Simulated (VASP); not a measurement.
# H21ClO10 in VASP: notebook

Runs on H21ClO10. Level: PBE+D3(BJ). Tasks: single point.

Everything below comes from runs of VASP 6.6.1. Logs are shortened: lines on timing, memory, paths and dates and some standing lists are left out, and cuts for length are marked.

## Step 1: The cell of the first run

The cell holds a disordered packing, 32 atoms: a = 7.282 Å, b = 7.282 Å, c = 7.282 Å, α = 90.00°, β = 90.00°, γ = 90.00°.

## Step 2: Single point, PBE+D3(BJ)

The input, INCAR:

```
ALGO     = Normal         # electronic algorithm
EDIFF    = 1E-6           # SCF threshold, eV
ENCUT    = 520            # plane-wave cutoff, eV
GGA      = PE             # functional
GGA_COMPAT= F            
ISIF     = 2              # what is computed and relaxed
ISMEAR   = -1             # smearing method
IVDW     = 12             # dispersion correction
LASPH    = T              # aspherical terms in the spheres
LCHARG   = F              # write CHGCAR
LREAL    = Auto         
LWAVE    = F              # write WAVECAR
NBANDS   = 66             # bands
NELM     = 120            # most SCF steps
PREC     = Accurate       # precision mode
SIGMA    = 0.05           # smearing width, eV
```

The input, KPOINTS:

```
k-points
0
Gamma
  1 1 1
```

The input, POSCAR:

```
H21ClO10
1.0
    7.2817080000      0.0000000000      0.0000000000
    0.0000000000      7.2817080000      0.0000000000
    0.0000000000      0.0000000000      7.2817080000
O H Cl
10 21 1
Direct
    0.3069060171      0.6726581181      0.5050188774
    0.3891120050      0.1661148730      0.3878210991
    0.1769365100      0.8871544973      0.1775270307
    0.6549150282      0.3350724857      0.0971750034
    0.8637259280      0.0778251476     -0.0405536723
    0.5125720504      0.9467284324      0.8459416390
    0.2394630491      0.4416820889      0.2023563702
    0.1728715296      0.0813545393      0.7549465043
    0.3619068493      0.4723754372      0.8616385057
    0.8586859017      0.6587602799      0.2296851233
    0.2655970275      0.7856398526      0.4447582902
    0.3358140700      0.5981014344      0.4004692306
    0.3341249059      0.2553521784      0.3004926866
    0.3523074531      0.0513615762      0.3366243195
    0.2863888527      0.8488393108      0.1097956688
    0.0994134893      0.7841429511      0.1571746629
    0.7210121581      0.2340934297      0.0401416810
    0.6042538371      0.2819393472      0.2075886591
    0.9587036448      0.0939889378     -0.1333753015
    0.9358655964      0.0248430725      0.0595190030
    0.5129565756      0.8399814988      0.7638455154
    0.6403030718      0.9760072774      0.8830345847
    0.2767207913      0.4676238047      0.0725104605
    0.1072138570      0.4487546054      0.1964786284
    0.2033039501      0.1441832054      0.6397674831
    0.2978559426      0.0639135763      0.8051545050
    0.4798187458      0.4236368720      0.9032358892
    0.3605884773      0.5385961645      0.7469676071
    0.7861617082      0.5547462216      0.1690400109
    0.8755775431      0.6164213121      0.3595859653
    0.5953960252      0.2282019548      0.5124347200
    0.7665921237      0.2821041437      0.5376485846
```

Potentials or basis: VASP PAW PBE potentials, release 64 (O, H, Cl).

On the command line:

```sh
$ cat potpaw_PBE.64/O/POTCAR potpaw_PBE.64/H/POTCAR potpaw_PBE.64/Cl/POTCAR > POTCAR
$ mpirun -np 1 vasp_gam > vasp.out
```

OUTCAR:

```text
EDIFF = 1E-6
   ENCUT = 520
   GGA = PE
   ISIF = 2
   ISMEAR = -1
   IVDW = 12
   LASPH = T
   LREAL = Auto
   NELM = 120
   PREC = Accurate
 IVDW          = 12

 ion  position               nearest neighbor table
   1  0.307  0.673  0.505-  12 0.96  11 0.98
   2  0.389  0.166  0.388-  14 0.95  13 0.99
   3  0.177  0.887  0.178-  16 0.95  15 0.98
   4  0.655  0.335  0.097-  18 0.97  17 0.97
   5  0.864  0.078  0.959-  19 0.97  20 0.98
   6  0.513  0.947  0.846-  21 0.98  22 0.99
   7  0.239  0.442  0.202-  24 0.97  23 1.00
   8  0.173  0.081  0.755-  25 0.98  26 0.99
   9  0.362  0.472  0.862-  28 0.96  27 0.98
  10  0.859  0.659  0.230-  30 1.00  29 1.02
  11  0.266  0.786  0.445-   1 0.98
  12  0.336  0.598  0.400-   1 0.96
  13  0.334  0.255  0.300-   2 0.99
  14  0.352  0.051  0.337-   2 0.95
  15  0.286  0.849  0.110-   3 0.98
  16  0.099  0.784  0.157-   3 0.95
[... 14 lines left out ...]
  31  0.595  0.228  0.512-  32 1.32
  32  0.767  0.282  0.538-  31 1.32

  LATTYP: Found a simple cubic cell.
 ALAT       =     7.2817080000

  Lattice vectors:

 A1 = (   7.2817080000,   0.0000000000,   0.0000000000)
 A2 = (   0.0000000000,   7.2817080000,   0.0000000000)
 A3 = (   0.0000000000,   0.0000000000,   7.2817080000)

Analysis of symmetry for initial positions (statically):
=====================================================================
 Subroutine PRICEL returns:
 Original cell was already a primitive cell.

 Routine SETGRP: Setting up the symmetry group for a
 simple cubic supercell.

 Subroutine GETGRP returns: Found  1 space group operations
 (whereof  1 operations were pure point group operations)
 out of a pool of 48 trial point group operations.

The static configuration has the point symmetry C_1 .

Analysis of symmetry for dynamics (positions and initial velocities):
=====================================================================
 Subroutine PRICEL returns:
 Original cell was already a primitive cell.

 Routine SETGRP: Setting up the symmetry group for a
 simple cubic supercell.

 Subroutine GETGRP returns: Found  1 space group operations
 (whereof  1 operations were pure point group operations)
 out of a pool of 48 trial point group operations.

The dynamic configuration has the point symmetry C_1 .

 Subroutine INISYM returns: Found  1 space group operations
 (whereof  1 operations are pure point group operations),
 and found     1 'primitive' translations

----------------------------------------------------------------------------------------

                                     Primitive cell

  volume of cell :     386.1000

  direct lattice vectors                    reciprocal lattice vectors
     7.281708000  0.000000000  0.000000000     0.137330418  0.000000000  0.000000000
     0.000000000  7.281708000  0.000000000     0.000000000  0.137330418  0.000000000
     0.000000000  0.000000000  7.281708000     0.000000000  0.000000000  0.137330418

  length of vectors
     7.281708000  7.281708000  7.281708000     0.137330418  0.137330418  0.137330418

  position of ions in fractional coordinates (direct lattice)
     0.306906017  0.672658118  0.505018877
     0.389112005  0.166114873  0.387821099
     0.176936510  0.887154497  0.177527031
     0.654915028  0.335072486  0.097175003
     0.863725928  0.077825148  0.959446328
     0.512572050  0.946728432  0.845941639
[... 24 lines left out ...]
     0.595396025  0.228201955  0.512434720
     0.766592124  0.282104144  0.537648585

  ion indices of the primitive-cell ions
   primitive index   ion index
                 1           1
                 2           2
                 3           3
                 4           4
                 5           5
                 6           6
[... 24 lines left out ...]
                31          31
                32          32

----------------------------------------------------------------------------------------

 KPOINTS: k-points

Automatic generation of k-mesh.
 Grid dimensions read from file:
 generate k-points for:    1    1    1

 Generating k-lattice:

  Cartesian coordinates                     Fractional coordinates (reciprocal lattice)
     0.137330418  0.000000000  0.000000000     1.000000000  0.000000000  0.000000000
     0.000000000  0.137330418  0.000000000     0.000000000  1.000000000  0.000000000
     0.000000000  0.000000000  0.137330418     0.000000000  0.000000000  1.000000000

  Length of vectors
     0.137330418  0.137330418  0.137330418

  Shift w.r.t. Gamma in fractional coordinates (k-lattice)
     0.000000000  0.000000000  0.000000000

 Subroutine IBZKPT returns following result:
 ===========================================

 Found      1 irreducible k-points:

 Following reciprocal coordinates:
            Coordinates               Weight
  0.000000  0.000000  0.000000      1.000000
   k-points           NKPTS =      1   k-points in BZ     NKDIM =      1   number of bands    NBANDS=     66
   number of dos      NEDOS =    301   number of ions     NIONS =     32
   total plane-waves  NPLWV = 157464
   dimension x,y,z NGX =    54 NGY =   54 NGZ =   54
   dimension x,y,z NGXF=   108 NGYF=  108 NGZF=  108
   ions per type =              10  21   1
   NGX,Y,Z   is equivalent  to a cutoff of  12.33, 12.33, 12.33 a.u.
   NGXF,Y,Z  is equivalent  to a cutoff of  24.66, 24.66, 24.66 a.u.
 SYSTEM =  unknown system
   PREC   = accura    normal or accurate (medium, high low for compatibility)
   ISTART =      0    job   : 0-new  1-cont  2-samecut
   ICHARG =      2    charge: 1-file 2-atom 10-const
   ISPIN  =      1    spin polarized calculation?
   LNONCOLLINEAR =      F non collinear calculations
   LSORBIT =      F    spin-orbit coupling
   LASPH  =      T    aspherical Exc in radial PAW
   ENCUT  =  520.0 eV  38.22 Ry    6.18 a.u.  13.54 13.54 13.54*2*pi/ulx,y,z
   NELM   =    120;   NELMIN=  2; NELMDL= -5     # of ELM steps
   EDIFF  = 0.1E-05   stopping-criterion for ELM
   LREAL  =      T    real-space projection
   EDIFFG = 0.1E-04   stopping-criterion for IOM
   NSW    =      0    number of steps for IOM
   IBRION =     -1    ionic relax: 0-MD 1-quasi-New 2-CG
   NFREE  =      0    steps in history (QN), initial steepest desc. (CG)
   ISIF   =      2    stress and relaxation
   ISYM   =      2    0-nonsym 1-usesym 2-fastsym
   POTIM  = 0.5000    time-step for ionic-motion
   TEBEG  =    0.0;   TEEND  =   0.0 temperature during run
   PSTRESS=    0.0 pullay stress
   NELECT =      88.0000    total number of electrons
   NUPDOWN=      -1.0000    fix difference up-down
   EMIN   =  10.00;   EMAX   =-10.00  energy-range for DOS
   EFERMI =   0.00;   METHOD = LEGACY
   ISMEAR =    -1;   SIGMA  =   0.05  broadening in eV -4-tet -1-fermi 0-gaus
   EFERMI_NEDOS =   21; number of points for ismear=-14 and -15
   IALGO  =     38    algorithm
   IMIX   =      4    mixing-type and parameters
     AMIX     =   0.40;   BMIX     =  1.00
     AMIX_MAG =   1.60;   BMIX_MAG =  1.00
  volume/ion in A,a.u.               =      12.07        81.42
  Fermi-wavevector in a.u.,A,eV,Ry     =   1.000006  1.889737 13.605980  1.000011
  Thomas-Fermi vector in A             =   2.132333
   LORBIT       =      0    0 simple, 1 ext, 2 COOP (PROOUT), +10 PAW based schemes
   GGA     = PE    functional components
   LHFCALC =     F    Hartree Fock is set to
   AEXX    =    0.0000 exact exchange contribution
   IVDW    =    12    specifies the selected vdW correction
   LEPSILON=     F    determine dielectric tensor
   LRPA    =     F    only Hartree local field effects (RPA)
 non-spin polarized calculation
  energy-cutoff  :      520.00
  volume of cell :      386.10
 maximum number of plane-waves:      5198
 NGX is ok and might be reduce to    54

 number of electron      87.9999997 magnetization

 Free energy of the ion-electron system (eV)
  ---------------------------------------------------
  ext. energy  EPLUGINS =         0.00000000
  ---------------------------------------------------
  free energy    TOTEN  =      -152.17397665 eV

  energy without entropy =     -152.17397665  energy(sigma->0) =     -152.17397665

 E-fermi :  -2.4442     XC(G=0):  -6.3119

 val. band max:       -3.7171771172   @ k =   0.0000   0.0000   0.0000
 cond. band min:       0.7556727207   @ k =   0.0000   0.0000   0.0000
 fundamental gap:      4.4728498380
 Fermi energy:        -2.4441945251

 k-point     1 :       0.0000    0.0000    0.0000
  band No.  band energies     occupation
      1     -23.1480      2.00000
      2     -22.9040      2.00000
      3     -22.7487      2.00000
      4     -22.6019      2.00000
      5     -22.3164      2.00000
      6     -22.2556      2.00000
[... 48 lines left out ...]
     55       5.6278      0.00000
     56       5.6812      0.00000
 [bands above 56 left out]

------------------------ aborting loop because EDIFF is reached ----------------------------------------

 Edisp (eV)   -1.04252

 E8    (eV) :    -0.2243

  FORCE on cell =-STRESS in cart. coord.  units (eV):
  Direction    XX          YY          ZZ          XY          YZ          ZX
  --------------------------------------------------------------------------------------
  -------------------------------------------------------------------------------------
  Total      -0.41828     2.04468    -0.48112    -0.84247     0.75137    -2.60368
  in kB      -1.73573     8.48470    -1.99647    -3.49596     3.11792   -10.80436
  external pressure =        1.58 kB  Pullay stress =        0.00 kB

 VOLUME and BASIS-vectors are now :
 -----------------------------------------------------------------------------
  energy-cutoff  :      520.00
  volume of cell :      386.10
      direct lattice vectors                 reciprocal lattice vectors
     7.281708000  0.000000000  0.000000000     0.137330418  0.000000000  0.000000000
     0.000000000  7.281708000  0.000000000     0.000000000  0.137330418  0.000000000
     0.000000000  0.000000000  7.281708000     0.000000000  0.000000000  0.137330418

 POSITION                                       TOTAL-FORCE (eV/Angst)
 -----------------------------------------------------------------------------------
      2.23480      4.89810      3.67740         0.097823      0.843079      0.871583
      2.83340      1.20960      2.82400         0.409618      0.796302      0.360186
      1.28840      6.46000      1.29270         1.326442      0.889198      0.009100
      4.76890      2.43990      0.70760        -0.657405      1.263020     -0.046174
      6.28940      0.56670      6.98641        -0.451904     -0.444851      0.635818
      3.73240      6.89380      6.15990        -0.002580     -0.240586      0.106205
[... 24 lines left out ...]
      4.33550      1.66170      3.73140         0.022388     -0.077374     -0.193134
      5.58210      2.05420      3.91500         0.001772      0.034852      0.248324
 -----------------------------------------------------------------------------------
    total drift:                               -0.004655      0.015781     -0.006610

  FREE ENERGIE OF THE ION-ELECTRON SYSTEM (eV)
  ---------------------------------------------------
  free  energy   TOTEN  =      -153.2164950427 eV

  energy  without entropy=     -153.2164950427  energy(sigma->0) =     -153.21649504
```

Run time: 1.9 min. Hardware: 1 thread of Intel Xeon 8481C, shared host; peak memory 0.38 GiB.

What came out:

| Quantity | Value |
| --- | --- |
| Free energy | -153.2165 eV |
| Pressure | 0.2 GPa |
| Largest force | 1.946 eV/Å |
| Band gap on the k mesh | 4.47 eV |
| Dispersion energy per atom | -0.033 eV |

Forces in eV/Å, atoms in the order of the input:
```
O    0.098  0.843  0.872
O    0.410  0.796  0.360
O    1.326  0.889  0.009
O   -0.657  1.263 -0.046
O   -0.452 -0.445  0.636
O   -0.003 -0.241  0.106
O    0.430  0.070 -0.313
O    0.318  0.249 -0.549
O   -0.503 -0.307  0.948
O   -0.227 -1.421  0.370
H   -0.176 -0.104  0.316
H    0.026 -0.882 -0.790
H   -0.320  0.521  0.110
H   -0.276 -1.145 -0.279
H    0.149  0.397 -0.268
H   -1.491 -1.231  0.217
H    0.926 -0.553 -0.534
H   -0.269 -0.108  0.418
H    0.695  0.201 -0.778
H   -0.107 -0.105  0.110
H    0.178  0.364  0.243
H   -0.103 -0.204 -0.249
H    0.087 -0.130 -0.120
H   -0.583  0.042  0.237
H   -0.289 -0.042  0.084
H   -0.172 -0.225  0.226
H    0.393  0.148 -0.382
H    0.292  0.260 -0.544
H    0.587  0.797  0.681
H   -0.310  0.344 -1.145
H    0.022 -0.077 -0.193
Cl   0.002  0.035  0.248
```

Caveat: the k points lie up to 0.86 Å⁻¹ apart.

(Part 1 of 2 ends here.)
